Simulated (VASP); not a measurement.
# BP in VASP: notebook

The runs below take BP through single point, with PBE+D3(BJ).

Everything below comes from runs of VASP 6.6.1. Logs are shortened: lines on timing, memory, paths and dates and some standing lists are left out, and cuts for length are marked.

## (1) The cell of the first run

The cell holds a slab with vacuum, 2 atoms: a = 3.206 Å, b = 3.206 Å, c = 20.000 Å, α = 90.00°, β = 90.00°, γ = 120.00°.

## (2) Single point, PBE+D3(BJ)

INCAR

```
SYSTEM = BP
PREC = Accurate ; ENCUT = 420
EDIFF = 1E-6 ; ISMEAR = 0
SIGMA = 0.05 ; LREAL = .False.
LASPH = .True. ; NELM = 120
ALGO = Normal ; ISIF = 2
LWAVE = .False. ; LCHARG = .True.
LDIPOL = .True. ; IDIPOL = 3
DIPOL = 0.5 0.5 0.500 ; GGA = PE
IVDW = 12 ; LELF = .True.
LVHAR = .True. ; LVACPOTAV = .True.
NBANDS = 11 ; GGA_COMPAT = .False.
NELMDL = -8
```

KPOINTS

```
regular mesh
0
Gamma
  39 39 1
  0 0 0
```

POSCAR

```
BP
1.0
    3.2060400253      0.0000000000      0.0000000000
   -1.6030200127      2.7765121075      0.0000000000
    0.0000000000      0.0000000000     20.0000183264
B P
1 1
Direct
    0.3333333333      0.6666666667      0.5000004582
    0.6666666667      0.3333333333      0.4999995418
```

Potentials or basis: VASP PAW PBE potentials, release 64 (B, P).

Launch:

```sh
$ cat potpaw_PBE.64/B/POTCAR potpaw_PBE.64/P/POTCAR > POTCAR
$ mpirun -np 1 vasp_std > vasp.out
```

OUTCAR:

```text
SYSTEM = BP
   PREC = Accurate
   ENCUT = 420
   EDIFF = 1E-6
   ISMEAR = 0
   LREAL = .False.
   LASPH = .True.
   NELM = 120
   ISIF = 2
   GGA = PE
   IVDW = 12
   NELMDL = -8
 IVDW          = 12

 ion  position               nearest neighbor table
   1  0.333  0.667  0.500-   2 1.85   2 1.85   2 1.85
   2  0.667  0.333  0.500-   1 1.85   1 1.85   1 1.85

  LATTYP: Found a hexagonal cell.
 ALAT       =     3.2060400253
 C/A-ratio  =     6.2382310166

  Lattice vectors:

 A1 = (   3.2060400253,   0.0000000000,   0.0000000000)
 A2 = (  -1.6030200127,   2.7765121075,   0.0000000000)
 A3 = (   0.0000000000,   0.0000000000,  20.0000183264)

Analysis of symmetry for initial positions (statically):
=====================================================================
 Subroutine PRICEL returns:
 Original cell was already a primitive cell.

 Routine SETGRP: Setting up the symmetry group for a
 hexagonal supercell.

 Subroutine GETGRP returns: Found 12 space group operations
 (whereof 12 operations were pure point group operations)
 out of a pool of 24 trial point group operations.

The static configuration has the point symmetry D_3h.

Analysis of symmetry for dynamics (positions and initial velocities):
=====================================================================
 Subroutine PRICEL returns:
 Original cell was already a primitive cell.

 Routine SETGRP: Setting up the symmetry group for a
 hexagonal supercell.

 Subroutine GETGRP returns: Found 12 space group operations
 (whereof 12 operations were pure point group operations)
 out of a pool of 24 trial point group operations.

The dynamic configuration has the point symmetry D_3h.

 Subroutine INISYM returns: Found 12 space group operations
 (whereof 12 operations are pure point group operations),
 and found     1 'primitive' translations

----------------------------------------------------------------------------------------

                                     Primitive cell

  volume of cell :     178.0323

  direct lattice vectors                    reciprocal lattice vectors
     3.206040025  0.000000000  0.000000000     0.311911265  0.180082053  0.000000000
    -1.603020013  2.776512107  0.000000000     0.000000000  0.360164106  0.000000000
     0.000000000  0.000000000 20.000018326     0.000000000  0.000000000  0.049999954

  length of vectors
     3.206040025  3.206040025 20.000018326     0.360164106  0.360164106  0.049999954

  position of ions in fractional coordinates (direct lattice)
     0.333333333  0.666666667  0.500000458
     0.666666667  0.333333333  0.499999542

  ion indices of the primitive-cell ions
   primitive index   ion index
                 1           1
                 2           2

----------------------------------------------------------------------------------------

 KPOINTS: regular mesh

Automatic generation of k-mesh.
 Grid dimensions read from file:
 generate k-points for:   39   39    1

 Generating k-lattice:

  Cartesian coordinates                     Fractional coordinates (reciprocal lattice)
     0.007997725  0.004617489  0.000000000     0.025641026  0.000000000  0.000000000
     0.000000000  0.009234977  0.000000000     0.000000000  0.025641026  0.000000000
     0.000000000  0.000000000  0.049999954     0.000000000  0.000000000  1.000000000

  Length of vectors
     0.009234977  0.009234977  0.049999954

  Shift w.r.t. Gamma in fractional coordinates (k-lattice)
     0.000000000  0.000000000  0.000000000

 Subroutine IBZKPT returns following result:
 ===========================================

 Found    147 irreducible k-points:

 Following reciprocal coordinates:
            Coordinates               Weight
  0.000000  0.000000  0.000000      1.000000
  0.025641  0.000000  0.000000      6.000000
  0.051282  0.000000  0.000000      6.000000
  0.076923  0.000000  0.000000      6.000000
  0.102564  0.000000  0.000000      6.000000
  0.128205  0.000000  0.000000      6.000000
[... 16 lines left out ...]
  0.076923  0.025641  0.000000     12.000000
  0.102564  0.025641  0.000000     12.000000
 [... further k-points ...]
   k-points           NKPTS =    147   k-points in BZ     NKDIM =    147   number of bands    NBANDS=     11
   number of dos      NEDOS =    301   number of ions     NIONS =      2
   total plane-waves  NPLWV =  80640
   dimension x,y,z NGX =    24 NGY =   24 NGZ =  140
   dimension x,y,z NGXF=    48 NGYF=   48 NGZF=  280
   ions per type =               1   1
   NGX,Y,Z   is equivalent  to a cutoff of  12.44, 12.44, 11.64 a.u.
   NGXF,Y,Z  is equivalent  to a cutoff of  24.89, 24.89, 23.27 a.u.
 SYSTEM =  BP
   PREC   = accura    normal or accurate (medium, high low for compatibility)
   ISTART =      0    job   : 0-new  1-cont  2-samecut
   ICHARG =      2    charge: 1-file 2-atom 10-const
   ISPIN  =      1    spin polarized calculation?
   LNONCOLLINEAR =      F non collinear calculations
   LSORBIT =      F    spin-orbit coupling
   LASPH  =      T    aspherical Exc in radial PAW
   ENCUT  =  420.0 eV  30.87 Ry    5.56 a.u.   5.36  5.36 33.42*2*pi/ulx,y,z
   NELM   =    120;   NELMIN=  2; NELMDL= -8     # of ELM steps
   EDIFF  = 0.1E-05   stopping-criterion for ELM
   LREAL  =      F    real-space projection
   EDIFFG = 0.1E-04   stopping-criterion for IOM
   NSW    =      0    number of steps for IOM
   IBRION =     -1    ionic relax: 0-MD 1-quasi-New 2-CG
   NFREE  =      0    steps in history (QN), initial steepest desc. (CG)
   ISIF   =      2    stress and relaxation
   ISYM   =      2    0-nonsym 1-usesym 2-fastsym
   POTIM  = 0.5000    time-step for ionic-motion
   TEBEG  =    0.0;   TEEND  =   0.0 temperature during run
   PSTRESS=    0.0 pullay stress
   NELECT =       8.0000    total number of electrons
   NUPDOWN=      -1.0000    fix difference up-down
   EMIN   =  10.00;   EMAX   =-10.00  energy-range for DOS
   EFERMI =   0.00;   METHOD = LEGACY
   ISMEAR =     0;   SIGMA  =   0.05  broadening in eV -4-tet -1-fermi 0-gaus
   EFERMI_NEDOS =   21; number of points for ismear=-14 and -15
   IALGO  =     38    algorithm
   IMIX   =      4    mixing-type and parameters
     AMIX     =   0.40;   BMIX     =  1.00
     AMIX_MAG =   1.60;   BMIX_MAG =  1.00
  volume/ion in A,a.u.               =      89.02       600.71
  Fermi-wavevector in a.u.,A,eV,Ry     =   0.582021  1.099860  4.608950  0.338748
  Thomas-Fermi vector in A             =   1.626759
   LORBIT       =      0    0 simple, 1 ext, 2 COOP (PROOUT), +10 PAW based schemes
   GGA     = PE    functional components
   LHFCALC =     F    Hartree Fock is set to
   AEXX    =    0.0000 exact exchange contribution
   IVDW    =    12    specifies the selected vdW correction
   LEPSILON=     F    determine dielectric tensor
   LRPA    =     F    only Hartree local field effects (RPA)
 non-spin polarized calculation
 Gauss-broadening in eV      SIGMA  =   0.05
  energy-cutoff  :      420.00
  volume of cell :      178.03
 maximum number of plane-waves:      3559
 NGX is ok and might be reduce to    24
   NGX = 11   NGY = 11   NGZ = 67

 number of electron       8.0000000 magnetization

 dipolmoment           0.000000      0.000000      0.000023 electrons x Angstroem

 Free energy of the ion-electron system (eV)
  ---------------------------------------------------
  ext. energy  EPLUGINS =         0.00000000
  ---------------------------------------------------
  free energy    TOTEN  =       -12.17087757 eV

  energy without entropy =      -12.17087757  energy(sigma->0) =      -12.17087757

 E-fermi :  -3.2397     XC(G=0):  -2.1630

 val. band max:       -3.5095692874   @ k =   0.3333   0.3333   0.0000
 cond. band min:      -2.6082865077   @ k =   0.3333   0.3333   0.0000
 fundamental gap:      0.9012827798
 Fermi energy:        -3.2397162953

 k-point     1 :       0.0000    0.0000    0.0000
  band No.  band energies     occupation
      1     -17.2140      2.00000
      2      -7.6706      2.00000
      3      -5.1486      2.00000
      4      -5.1486      2.00000
      5       0.2494      0.00000
      6       1.1777      0.00000
      7       1.1777      0.00000
      8       1.3919      0.00000
      9       1.6793      0.00000
     10       2.1855      0.00000
     11       2.7669      0.00000

 k-point     2 :       0.0256    0.0000    0.0000
  band No.  band energies     occupation
      1     -17.2039      2.00000
      2      -7.6597      2.00000
      3      -5.2032      2.00000
      4      -5.1694      2.00000
      5       0.2609      0.00000
      6       1.1568      0.00000
      7       1.2201      0.00000
      8       1.4044      0.00000
      9       1.6942      0.00000
     10       2.2369      0.00000
     11       2.7794      0.00000

 k-point     3 :       0.0513    0.0000    0.0000
  band No.  band energies     occupation
      1     -17.1738      2.00000
      2      -7.6270      2.00000
      3      -5.3618      2.00000
      4      -5.2301      2.00000
      5       0.2952      0.00000
      6       1.0993      0.00000
      7       1.3454      0.00000
      8       1.4421      0.00000
      9       1.7368      0.00000
     10       2.3828      0.00000
     11       2.8171      0.00000
[... 267 lines left out ...]
 k-point    23 :       0.0769    0.0256    0.0000
  band No.  band energies     occupation
      1     -17.0835      2.00000
      2      -7.5292      2.00000
      3      -5.7922      2.00000
      4      -5.4055      2.00000
      5       0.3944      0.00000
      6       0.9869      0.00000
      7       1.5549      0.00000
      8       1.6626      0.00000
      9       1.8578      0.00000
     10       2.7642      0.00000
     11       2.9296      0.00000

 k-point    24 :       0.1026    0.0256    0.0000
  band No.  band energies     occupation
      1     -17.0036      2.00000
      2      -7.4424      2.00000
      3      -6.1390      2.00000
      4      -5.5429      2.00000
      5       0.4724      0.00000
      6       0.8983      0.00000
      7       1.6549      0.00000
      8       1.9385      0.00000
      9       1.9708      0.00000
     10       3.0162      0.00000
     11       3.0290      0.00000

 [... further k-points ...]

------------------------ aborting loop because EDIFF is reached ----------------------------------------

 Edisp (eV)   -0.25728

 E8    (eV) :    -0.1012

  FORCE on cell =-STRESS in cart. coord.  units (eV):
  Direction    XX          YY          ZZ          XY          YZ          ZX
  --------------------------------------------------------------------------------------
  -------------------------------------------------------------------------------------
  Total      -0.05662    -0.05662    -0.00512     0.00000     0.00000     0.00000
  in kB      -0.50955    -0.50955    -0.04603     0.00000     0.00000     0.00000
  external pressure =       -0.36 kB  Pullay stress =        0.00 kB

 VOLUME and BASIS-vectors are now :
 -----------------------------------------------------------------------------
  energy-cutoff  :      420.00
  volume of cell :      178.03
      direct lattice vectors                 reciprocal lattice vectors
     3.206040025  0.000000000  0.000000000     0.311911265  0.180082053  0.000000000
    -1.603020013  2.776512107  0.000000000     0.000000000  0.360164106  0.000000000
     0.000000000  0.000000000 20.000018326     0.000000000  0.000000000  0.049999954

 POSITION                                       TOTAL-FORCE (eV/Angst)
 -----------------------------------------------------------------------------------
     -0.00000      1.85101     10.00002        -0.000000     -0.000000      0.000000
      1.60302      0.92550     10.00000         0.000000      0.000000      0.000000
 -----------------------------------------------------------------------------------
    total drift:                               -0.000000      0.000000      0.002690

  FREE ENERGIE OF THE ION-ELECTRON SYSTEM (eV)
  ---------------------------------------------------
  free  energy   TOTEN  =       -12.4281620628 eV

  energy  without entropy=      -12.4281620628  energy(sigma->0) =      -12.42816206

 vacuum level on the upper side and lower side of the slab         1.611         1.611
```

Wall time 6.5 min (1 thread of Intel Xeon 8481C, shared host); peak memory 0.4 GiB.

Results:

- Free energy: -12.4282 eV
- Band gap on the k mesh: 0.90 eV
- Dispersion energy per atom: -0.129 eV

## (3) Single point, PBE+D3(BJ)

INCAR

```
PREC     = Accurate       # precision mode
ENCUT    = 420            # plane-wave cutoff, eV
EDIFF    = 1E-6           # SCF threshold, eV
ISMEAR   = 0              # smearing method
SIGMA    = 0.05           # smearing width, eV
LREAL    = False          # projectors in reciprocal space
LASPH    = True           # aspherical terms in the spheres
NELM     = 120            # most SCF steps
ALGO     = Normal         # electronic algorithm
ISIF     = 2              # what is computed and relaxed
LWAVE    = False          # write WAVECAR
LCHARG   = True           # write CHGCAR
LDIPOL   = True         
IDIPOL   = 3            
DIPOL    = 0.5 0.5 0.500
GGA      = PE             # functional
IVDW     = 12             # dispersion correction
LELF     = True           # ELF
LVHAR    = True         
LVACPOTAV= True         
NBANDS   = 11             # bands
GGA_COMPAT= False        
NELMDL   = -8
```

KPOINTS

```
regular mesh
0
Gamma
  9 9 1
```

POSCAR is that of step 2.

Potentials or basis: VASP PAW PBE potentials, release 64 (B, P).

Launch:

```sh
$ cat potpaw_PBE.64/B/POTCAR potpaw_PBE.64/P/POTCAR > POTCAR
$ mpirun -np 1 vasp_std > vasp.out
```

Run time: 42 s. Hardware: 1 thread of Intel Xeon 8481C, shared host; peak memory 0.26 GiB.

Results (log left out):

```yaml
Free_energy: -12.4272 eV
Band_gap_on_the_k_mesh: 0.90 eV
Dispersion_energy_per_atom: -0.129 eV
```

Levels at points of the mesh, in eV from the valence-band top:
| k point | band 2 | band 3 | band 4 | band 5 | band 6 | band 7 |
| --- | --- | --- | --- | --- | --- | --- |
| (0.00, 0.00, 0.00) | -4.16 | -1.64 | -1.64 | 3.76 | 4.69 | 4.69 |
